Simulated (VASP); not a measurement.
# Al14PO24 (a cell with a defect) in VASP: further runs

Aim: see how the results for Al14PO24 (a cell with a defect) move with the level of theory and the settings. Levels: r2SCAN, PBE. Tasks: single point.

Program: VASP 6.6.1. These are calculated values, not measurements. Logs are shortened: lines on timing, memory, paths and dates and some standing lists are left out, and cuts for length are marked.

## (1) The cell of the first run

The cell holds a defect, 39 atoms: a = 5.181 Å, b = 10.361 Å, c = 10.361 Å, α = 55.29°, β = 55.29°, γ = 55.29°.

## (2) Single point, r2SCAN

POSCAR

```
Al14PO24
1.0
    2.4039417622      1.3879164235      4.3742070937
   -4.8078835245      2.7758328471      8.7484141875
    0.0000000000     -5.5516656942      8.7484141875
P Al O
1 14 24
Direct
    0.6551404668      0.3311863531      0.3381184190
    0.1501163109      0.0769319853      0.0688653677
    0.3544113730      0.1723133727      0.1740287305
    0.6450723966      0.3278596775      0.8199684643
    0.8440336392      0.4283422393      0.9293377619
    0.1488621110      0.0880465800      0.5625673787
    0.3548896096      0.1774042378      0.6726439794
    0.6482751839      0.8173015307      0.3279018379
    0.8487669146      0.9238751534      0.4291910473
    0.1055898978      0.5672037004      0.1010438118
    0.3330577480      0.6817387007      0.1749283838
    0.6482726597      0.8251737678      0.8224808579
    0.8604142482      0.9248772166      0.9224816759
    0.1864256300      0.5639111041      0.5699471883
    0.3550535158      0.6711734532      0.6842788443
    0.4434089121      0.0293554760      0.3736639972
    0.9283542184      0.1341977646      0.2854822296
    0.0312501055      0.3664701507      0.2210936120
    0.7490065603      0.2204058607      0.0278959492
    0.3200194344      0.2754936610      0.4571361264
    0.5642673450      0.4534350875      0.1454909220
    0.4468983380      0.0315084179      0.8708414159
    0.9464807637      0.1313823548      0.7673530696
    0.0549549256      0.3752310381      0.7229937161
    0.7527550630      0.2209553593      0.5188319070
    0.2483955846      0.2754820434      0.9718939283
    0.5242277305      0.4797826205      0.6430980947
    0.4426605924      0.5186047050      0.3681812022
    0.9472932758      0.6421306299      0.2628368760
    0.0569700139      0.8820976667      0.2221793086
    0.7391627214      0.7241492214      0.0309128920
    0.2495172891      0.7774501705      0.4709650122
    0.5524068916      0.9753358198      0.1236037462
    0.4301418651      0.5275393506      0.8936994666
    0.9287787041      0.6268048023      0.7873691728
    0.0567429123      0.8781245319      0.7196209097
    0.7576151724      0.7202099594      0.5287700108
    0.2536860576      0.7842955610      0.9678206971
    0.5544819226      0.9700714323      0.6260434069
```

INCAR.step1

```
SYSTEM = Al14PO24
  PREC = Accurate
  ENCUT = 580
  ISMEAR = -1
  SIGMA = 0.01
  LREAL = Auto
  LASPH = .TRUE.
  NELM = 120
  NBANDS = 120
  NELECT = 192.0
  GGA = PE
  ALGO = Normal
  EDIFF = 1E-5
  LWAVE = .TRUE.
  LCHARG = .FALSE.
  GGA_COMPAT = .FALSE.
```

INCAR.step2

```
SYSTEM = Al14PO24
  PREC = Accurate
  ENCUT = 580
  EDIFF = 1E-6
  ISMEAR = -1
  SIGMA = 0.01
  LREAL = Auto
  LASPH = .TRUE.
  NELM = 120
  ALGO = Normal
  ISIF = 2
  LWAVE = .FALSE.
  LCHARG = .TRUE.
  METAGGA = R2SCAN
  LMIXTAU = .TRUE.
  LELF = .TRUE.
  LVHAR = .TRUE.
  NBANDS = 120
  NELECT = 192.0
  ISTART = 1
  GGA_COMPAT = .FALSE.
```

KPOINTS

```
Automatic mesh
0
Gamma
  1 1 1
  0.25 0.25 0.25
```

Potentials or basis: VASP PAW PBE potentials, release 64 (P, Al, O).

On the command line:

```bash
> cat potpaw_PBE.64/P/POTCAR potpaw_PBE.64/Al/POTCAR potpaw_PBE.64/O/POTCAR > POTCAR
> cp INCAR.step1 INCAR
> mpirun -np 1 vasp_std > vasp.out
> cp INCAR.step2 INCAR
> mpirun -np 1 vasp_std > vasp.out
```

OUTCAR:

```text
SYSTEM = Al14PO24
   PREC = Accurate
   ENCUT = 580
   EDIFF = 1E-6
   ISMEAR = -1
   LREAL = Auto
   LASPH = .TRUE.
   NELM = 120
   ISIF = 2
   METAGGA = R2SCAN
   NELECT = 192.0
   ISTART = 1

 ion  position               nearest neighbor table
   1  0.655  0.331  0.338-  20 1.66  28 1.72  18 1.74  25 1.75  21 1.82  17 1.89   7 2.71   3 2.85
                            11 2.86
   2  0.150  0.077  0.069-  30 1.85  19 1.86  22 1.87  26 1.94  33 1.99  17 2.12   3 2.65   5 2.81
                            13 2.84   9 2.89   7 3.24  11 3.24   3 3.26
   3  0.354  0.172  0.174-  18 1.85  19 1.87  16 1.87  33 1.93  26 1.98  17 1.98   2 2.65   4 2.84
                             8 2.85   1 2.85   6 3.21  10 3.25   2 3.26
   4  0.645  0.328  0.820-  27 1.77  23 1.89  26 1.90  24 1.99  19 2.02  34 2.08   5 2.71  15 2.74
                             3 2.84   7 2.84   5 3.26  13 3.29
   5  0.844  0.428  0.929-  35 1.85  26 1.89  21 1.93  34 1.94  19 2.01  24 2.02   4 2.71   2 2.81
                            14 2.89  10 2.96  12 3.24   4 3.26
   6  0.149  0.088  0.563-  16 1.85  25 1.86  23 1.95  36 1.97  39 2.02  20 2.05   7 2.65   9 2.81
                            13 2.89   3 3.21   7 3.26
   7  0.355  0.177  0.673-  22 1.87  25 1.87  24 1.89  20 1.93  23 1.98  39 2.00   6 2.65   1 2.71
                            12 2.82   4 2.84  14 3.19   2 3.24   6 3.26
   8  0.648  0.817  0.328-  29 1.78  32 1.85  33 1.93  37 1.99  16 2.03  30 2.07   9 2.70  11 2.74
                             3 2.85  15 2.85   9 3.26  13 3.30
   9  0.849  0.924  0.429-  39 1.86  32 1.87  17 1.94  37 1.96  30 1.96  16 2.00   8 2.70   6 2.81
                             2 2.89  14 2.89  12 3.22   8 3.26
  10  0.106  0.567  0.101-  29 1.81  18 1.86  31 1.87  34 1.93  21 2.16  38 2.19  11 2.65  13 2.88
                             5 2.96  11 3.19   3 3.25
  11  0.333  0.682  0.175-  29 1.85  28 1.88  30 1.89  31 1.89  38 1.95  21 2.07  10 2.65   8 2.74
                            12 2.83   1 2.86  10 3.19   2 3.24  14 3.26
  12  0.648  0.825  0.822-  35 1.82  38 1.84  39 1.86  22 2.00  36 2.00  31 2.00  13 2.68   7 2.82
                            15 2.83  11 2.83   9 3.22  13 3.23   5 3.24
  13  0.860  0.925  0.922-  38 1.85  33 1.91  23 1.93  36 1.96  31 2.00  22 2.01  12 2.68   2 2.84
                            10 2.88   6 2.89  12 3.23   4 3.29   8 3.30
  14  0.186  0.564  0.570-  27 1.85  24 1.89  28 1.90  32 1.98  37 1.98  35 2.13  15 2.68   5 2.89
                             9 2.89   7 3.19  11 3.26
  15  0.355  0.671  0.684-  27 1.86  36 1.90  37 1.91  34 1.92  35 2.03  32 2.08  14 2.68   4 2.74
                            12 2.83   8 2.85
  16  0.443  0.029  0.374-   6 1.85   3 1.87   9 2.00   8 2.03
  17  0.928  0.134  0.285-   1 1.89   9 1.94   3 1.98   2 2.12
  18  0.031  0.366  0.221-   1 1.74   3 1.85  10 1.86
  19  0.749  0.220  0.028-   2 1.86   3 1.87   5 2.01   4 2.02
  20  0.320  0.275  0.457-   1 1.66   7 1.93   6 2.05
  21  0.564  0.453  0.145-   1 1.82   5 1.93  11 2.07  10 2.16
  22  0.447  0.032  0.871-   2 1.87   7 1.87  12 2.00  13 2.01
  23  0.946  0.131  0.767-   4 1.89  13 1.93   6 1.95   7 1.98
  24  0.055  0.375  0.723-   7 1.89  14 1.89   4 1.99   5 2.02
  25  0.753  0.221  0.519-   1 1.75   6 1.86   7 1.87
  26  0.248  0.275  0.972-   5 1.89   4 1.90   2 1.94   3 1.98
  27  0.524  0.480  0.643-   4 1.77  14 1.85  15 1.86
  28  0.443  0.519  0.368-   1 1.72  11 1.88  14 1.90
  29  0.947  0.642  0.263-   8 1.78  10 1.81  11 1.85
  30  0.057  0.882  0.222-   2 1.85  11 1.89   9 1.96   8 2.07
  31  0.739  0.724  0.031-  10 1.87  11 1.89  12 2.00  13 2.00
  32  0.250  0.777  0.471-   8 1.85   9 1.87  14 1.98  15 2.08
  33  0.552  0.975  0.124-  13 1.91   3 1.93   8 1.93   2 1.99
  34  0.430  0.528  0.894-  15 1.92  10 1.93   5 1.94   4 2.08
  35  0.929  0.627  0.787-  12 1.82   5 1.85  15 2.03  14 2.13
  36  0.057  0.878  0.720-  15 1.90  13 1.96   6 1.97  12 2.00
  37  0.758  0.720  0.529-  15 1.91   9 1.96  14 1.98   8 1.99
  38  0.254  0.784  0.968-  12 1.84  13 1.85  11 1.95  10 2.19
  39  0.554  0.970  0.626-  12 1.86   9 1.86   7 2.00   6 2.02

  LATTYP: Found a base centered monoclinic cell.
 ALAT       =    14.1357249094
 B/A-ratio  =     0.6802457681
 C/A-ratio  =     0.3664920514
 COS(beta)  =    -0.1016821369

  Lattice vectors:

 A1 = (   7.2118252867,  -1.3879164236,  -4.3742070938)
 A2 = (   2.4039417622,   6.9395821177,  -4.3742070938)
 A3 = (   2.4039417622,   1.3879164235,   4.3742070937)

Analysis of symmetry for initial positions (statically):
=====================================================================
 Subroutine PRICEL returns:
 Original cell was already a primitive cell.

 Routine SETGRP: Setting up the symmetry group for a
 base centered monoclinic supercell.

 Subroutine GETGRP returns: Found  1 space group operations
 (whereof  1 operations were pure point group operations)
 out of a pool of  4 trial point group operations.

[... 31 lines left out ...]
   NGXF,Y,Z  is equivalent  to a cutoff of  26.96, 26.96, 26.96 a.u.
 SYSTEM =  Al14PO24
   PREC   = accura    normal or accurate (medium, high low for compatibility)
   ISTART =      1    job   : 0-new  1-cont  2-samecut
   ICHARG =      0    charge: 1-file 2-atom 10-const
   ISPIN  =      1    spin polarized calculation?
   LNONCOLLINEAR =      F non collinear calculations
   LSORBIT =      F    spin-orbit coupling
   LASPH  =      T    aspherical Exc in radial PAW
   ENCUT  =  580.0 eV  42.63 Ry    6.53 a.u.  10.17 20.35 20.35*2*pi/ulx,y,z
   NELM   =    120;   NELMIN=  2; NELMDL=  0     # of ELM steps
   EDIFF  = 0.1E-05   stopping-criterion for ELM
   LREAL  =      T    real-space projection
   EDIFFG = 0.1E-04   stopping-criterion for IOM
   NSW    =      0    number of steps for IOM
   IBRION =     -1    ionic relax: 0-MD 1-quasi-New 2-CG
   NFREE  =      0    steps in history (QN), initial steepest desc. (CG)
   ISIF   =      2    stress and relaxation
   ISYM   =      2    0-nonsym 1-usesym 2-fastsym
   POTIM  = 0.5000    time-step for ionic-motion
   TEBEG  =    0.0;   TEEND  =   0.0 temperature during run
   PSTRESS=    0.0 pullay stress
   NELECT =     192.0000    total number of electrons
   NUPDOWN=      -1.0000    fix difference up-down
   EMIN   =  10.00;   EMAX   =-10.00  energy-range for DOS
   EFERMI =   0.00;   METHOD = LEGACY
   ISMEAR =    -1;   SIGMA  =   0.01  broadening in eV -4-tet -1-fermi 0-gaus
   EFERMI_NEDOS =   21; number of points for ismear=-14 and -15
   IALGO  =     38    algorithm
   IMIX   =      4    mixing-type and parameters
     AMIX     =   0.40;   BMIX     =  1.00
     AMIX_MAG =   1.60;   BMIX_MAG =  1.00
  volume/ion in A,a.u.               =       8.98        60.61
  Fermi-wavevector in a.u.,A,eV,Ry     =   1.339808  2.531870 24.423627  1.795086
  Thomas-Fermi vector in A             =   2.468171
   LORBIT       =      0    0 simple, 1 ext, 2 COOP (PROOUT), +10 PAW based schemes
   METAGGA = R2SCAN    functional components
   LHFCALC =     F    Hartree Fock is set to
   AEXX    =    0.0000 exact exchange contribution
   IVDW    =     0    specifies the selected vdW correction
   LEPSILON=     F    determine dielectric tensor
   LRPA    =     F    only Hartree local field effects (RPA)
 non-spin polarized calculation
  energy-cutoff  :      580.00
  volume of cell :      350.27
 maximum number of plane-waves:     11107
 NGX is ok and might be reduce to    40

 number of electron     192.0000006 magnetization

 Free energy of the ion-electron system (eV)
  ---------------------------------------------------
  ext. energy  EPLUGINS =         0.00000000
  ---------------------------------------------------
  free energy    TOTEN  =      -362.23202764 eV

  energy without entropy =     -362.23202764  energy(sigma->0) =     -362.23202764

 E-fermi :   6.0050     XC(G=0): -11.9480

 val. band max:        5.6921897899   @ k =   0.2500   0.2500   0.2500
 cond. band min:      11.3815923537   @ k =   0.2500   0.2500   0.2500
 fundamental gap:      5.6894025637
 Fermi energy:         6.0050309931

 k-point     1 :       0.2500    0.2500    0.2500
  band No.  band energies     occupation
      1     -15.9836      2.00000
      2     -14.5997      2.00000
      3     -14.2063      2.00000
      4     -14.0196      2.00000
      5     -13.8674      2.00000
      6     -13.8216      2.00000
[... 100 lines left out ...]
    107      15.5365      0.00000
    108      15.6449      0.00000
 [bands above 108 left out]

------------------------ aborting loop because EDIFF is reached ----------------------------------------

  FORCE on cell =-STRESS in cart. coord.  units (eV):
  Direction    XX          YY          ZZ          XY          YZ          ZX
  --------------------------------------------------------------------------------------
  -------------------------------------------------------------------------------------
  Total      -12.1516593    -15.6100001     -5.2391825      0.9629642      0.3861379     -0.3434731
  in kB      -55.5838118    -71.4028670    -23.9649357      4.4047665      1.7662620     -1.5711059
  external PRESSURE =     -50.3172048 kB  Pullay stress =       0.0000000 kB

 VOLUME and BASIS-vectors are now :
 -----------------------------------------------------------------------------
  energy-cutoff  :      580.00
  volume of cell :      350.27
      direct lattice vectors                 reciprocal lattice vectors
     2.403941762  1.387916424  4.374207094     0.207991728  0.120084080  0.076204287
    -4.807883525  2.775832847  8.748414187    -0.103995864  0.060042040  0.038102144
     0.000000000 -5.551665694  8.748414187    -0.000000000 -0.120084080  0.038102144

 POSITION                                       TOTAL-FORCE (eV/Angst)
 -----------------------------------------------------------------------------------
     -0.01739     -0.04852      8.72108        -0.148618     -0.067835      0.141595
     -0.00901      0.03958      1.93214         0.012892      0.021442      0.023649
      0.02352      0.00406      4.58021         0.006330     -0.005700     -0.023982
     -0.02559     -2.74680     12.86336         0.010607      0.053213      0.004789
     -0.03041     -2.79892     15.56952        -0.000786      0.003324     -0.057001
     -0.06546     -2.67218      6.34299        -0.016785      0.001252      0.025501
[... 31 lines left out ...]
     -3.16096     -2.84385     16.43791        -0.005820     -0.010736      0.043372
     -3.33105     -0.01325     16.38889        -0.025340      0.031672      0.026963
 -----------------------------------------------------------------------------------
    total drift:                                0.008372      0.001706     -0.003882

  FREE ENERGIE OF THE ION-ELECTRON SYSTEM (eV)
  ---------------------------------------------------
  free  energy   TOTEN  =      -362.2320276411 eV

  energy  without entropy=     -362.2320276411  energy(sigma->0) =     -362.23202764
```

Run time: 15 min. Hardware: 1 thread of Intel Xeon (Emerald Rapids), shared host; peak memory 0.72 GiB.

Results:

```
Free energy   : -362.2320 eV
Largest force : 0.410 eV/Å
```

Forces in eV/Å, atoms in the order of the input:
```
P   -0.149 -0.068  0.142
Al   0.013  0.021  0.024
Al   0.006 -0.006 -0.024
Al   0.011  0.053  0.005
Al  -0.001  0.003 -0.057
Al  -0.017  0.001  0.026
Al  -0.027  0.006 -0.041
Al   0.034 -0.035  0.007
Al   0.032 -0.021 -0.063
Al  -0.030 -0.059  0.014
Al  -0.024 -0.027 -0.028
Al   0.009 -0.018  0.020
Al   0.000  0.015 -0.051
Al   0.035  0.022  0.044
Al   0.033  0.033 -0.070
O    0.018  0.005  0.001
O   -0.005  0.019  0.048
O   -0.044 -0.069 -0.190
O   -0.007  0.017 -0.001
O    0.300  0.100  0.262
O    0.045 -0.020  0.082
O    0.024 -0.012 -0.013
O    0.037  0.020  0.020
O    0.009 -0.036  0.011
O   -0.037  0.043 -0.254
O    0.015 -0.059  0.005
O   -0.169 -0.205  0.093
O    0.114 -0.008 -0.217
O   -0.060  0.258  0.081
O   -0.009 -0.012 -0.003
O   -0.004  0.031  0.001
O   -0.009 -0.002 -0.002
O   -0.065  0.004  0.008
O    0.042  0.026  0.005
O   -0.010 -0.011  0.037
O   -0.009 -0.073  0.003
O   -0.070  0.039  0.007
O   -0.006 -0.011  0.043
O   -0.025  0.032  0.027
```

Caveat: the k points lie up to 1.22 Å⁻¹ apart, too coarse for converged energies, forces and pressures; the cell carries a net charge on a neutralising background, which shifts energy and pressure; the cell is charged against a uniform background, so pressure and absolute levels hang on convention; the PAW data sets were made with another functional, which shifts forces and pressure a little.

## (3) Single point, PBE, collinear spin

INCAR

```
SYSTEM = Al14PO24
PREC     = Accurate       ! precision mode
ENCUT    = 520            ! plane-wave cutoff, eV
EDIFF    = 1E-6           ! SCF threshold, eV
ISMEAR   = -1             ! smearing method
SIGMA    = 0.01           ! smearing width, eV
LREAL    = Auto         
LASPH    = .TRUE.         ! aspherical terms in the spheres
NELM     = 200            ! most SCF steps
ALGO     = Normal         ! electronic algorithm
ISIF     = 2              ! what is computed and relaxed
LWAVE    = .FALSE.        ! write WAVECAR
LCHARG   = .TRUE.         ! write CHGCAR
ISPIN    = 2              ! spin polarisation
MAGMOM   = 0 0 0 0 0 0 0 0 0 0 0 0 0 0 0 0 0.01 0 0 0.01 0 0 0 0.03 0 0.01 0.33 0.04 0.26 0.01 0.02 0.01 0.01 0.01 0.1 0.01 0.01 0.08 0 ! initial moments
LORBIT   = 11             ! projections on sites
NUPDOWN  = 1.0            ! fixed moment
GGA      = PE             ! functional
LELF     = .TRUE.         ! ELF
LVHAR    = .TRUE.       
NBANDS   = 124            ! bands
GGA_COMPAT= .FALSE.
```

KPOINTS

```
Automatic mesh
0
G
  1 1 1
  0 0 0
```

POSCAR

```
Al14PO24
1.0
    2.4039417622      1.3879164235      4.3742070937
   -4.8078835245      2.7758328471      8.7484141875
    0.0000000000     -5.5516656942      8.7484141875
P Al O
1 14 24
Direct
    0.6555505324      0.3292973825      0.3373277317
    0.1505637251      0.0758965755      0.0681971014
    0.3524937380      0.1737372025      0.1739193817
    0.6487387105      0.3245394722      0.8235617263
    0.8459351391      0.4261047614      0.9302278757
    0.1462242464      0.0896336894      0.5618567131
    0.3548393770      0.1768949056      0.6723422077
    0.6400349921      0.8238514047      0.3279405753
    0.8477216038      0.9259752746      0.4286211616
    0.1151270170      0.5652739302      0.0958822536
    0.3393759533      0.6818104319      0.1741649682
    0.6486039853      0.8261782931      0.8218170214
    0.8582574315      0.9261777396      0.9217405658
    0.1733195702      0.5674826826      0.5672922360
    0.3527407212      0.6761083220      0.6829903177
    0.4423175075      0.0297196886      0.3733508109
    0.9256567359      0.1363157191      0.2851655696
    0.0279484829      0.3682888807      0.2202038669
    0.7488206050      0.2206832488      0.0278400741
    0.3176652559      0.2757561560      0.4566921363
    0.5600411299      0.4546583227      0.1446510725
    0.4453522019      0.0298361219      0.8712565096
    0.9452942652      0.1314054999      0.7673774541
    0.0527920412      0.3760689369      0.7212431166
    0.7501441885      0.2223299367      0.5180235359
    0.2506840496      0.2751310658      0.9702274717
    0.5153471923      0.4800334749      0.6447137615
    0.4366441052      0.5192312017      0.3683070625
    0.9424295598      0.6448166080      0.2615564646
    0.0559611721      0.8813730293      0.2223078772
    0.7426939061      0.7228856767      0.0304258614
    0.2474527543      0.7772162104      0.4715954178
    0.5511981362      0.9752986334      0.1237174033
    0.4350294429      0.5271246474      0.8895476662
    0.9359521988      0.6240947345      0.7865714350
    0.0552640392      0.8788036058      0.7198388184
    0.7551014066      0.7199831483      0.5278574331
    0.2526256981      0.7786357619      0.9707413561
    0.5537381542      0.9691604104      0.6266259877
```

Potentials or basis: VASP PAW PBE potentials, release 64 (P, Al, O).

On the command line:

```bash
> cat potpaw_PBE.64/P/POTCAR potpaw_PBE.64/Al/POTCAR potpaw_PBE.64/O/POTCAR > POTCAR
> mpirun -np 1 vasp_gam > vasp.out
```

Run time: 9 min. Hardware: 1 thread of Intel Xeon 8481C, shared host; peak memory 0.72 GiB.

Results (log left out):

| Quantity | Value |
| --- | --- |
| Free energy | -283.7400 eV |
| Pressure | -1.9 GPa |
| Largest force | 0.807 eV/Å |
| Net moment | 1.00 μB per cell |
| Site moments | P -0.00; Al +0.00, -0.00 (each value once); O +0.00, +0.01, +0.02, +0.30, +0.03, +0.23, +0.09, +0.07 (each value once) μB |
| Valence electrons inside the program's atomic spheres | P 2.08; Al 0.70, 0.69, 0.68, 0.66, 0.67, 0.71 (each value once); O 5.18, 5.12, 5.19, 5.17, 5.11, 5.16, 5.09, 5.15, 5.14 (each value once) |

Forces in eV/Å, atoms in the order of the input:
```
P   -0.055 -0.152  0.064
Al  -0.088  0.035 -0.014
Al  -0.035  0.068  0.037
Al   0.029 -0.169 -0.022
Al   0.054 -0.145  0.064
Al  -0.150  0.066 -0.049
Al   0.040  0.182 -0.001
Al   0.032 -0.109 -0.073
Al   0.062 -0.056  0.075
Al  -0.041 -0.058  0.017
Al   0.123 -0.052  0.088
Al  -0.037 -0.021  0.019
Al   0.057 -0.066  0.017
Al  -0.033  0.185 -0.134
Al  -0.043  0.117  0.092
O    0.205 -0.341  0.022
O   -0.247  0.336  0.042
O    0.338 -0.505 -0.175
O    0.370 -0.675 -0.017
O   -0.134  0.645  0.088
O   -0.324  0.624 -0.004
O    0.194 -0.361  0.041
O   -0.221  0.380  0.017
O    0.254 -0.309 -0.032
O    0.384 -0.673  0.032
O   -0.381  0.697  0.015
O   -0.403  0.318 -0.037
O    0.075 -0.224 -0.040
O   -0.099  0.124  0.070
O    0.244 -0.382 -0.015
O    0.367 -0.640 -0.016
O   -0.393  0.654  0.018
O   -0.219  0.436 -0.060
O    0.220 -0.357  0.014
O   -0.192  0.414  0.038
O    0.262 -0.435 -0.036
O    0.342 -0.679 -0.012
O   -0.345  0.728 -0.043
O   -0.213  0.398 -0.087
```

Stress tensor (GPa, compression positive):
```
-2.96 -1.79  0.03
-1.79 -2.85  0.25
 0.03  0.25 -0.03
```

Caveat: the k points lie up to 1.22 Å⁻¹ apart, too coarse for converged energies, forces and pressures; the total moment is fixed, so each spin has its own Fermi level and the state may be an excited one.
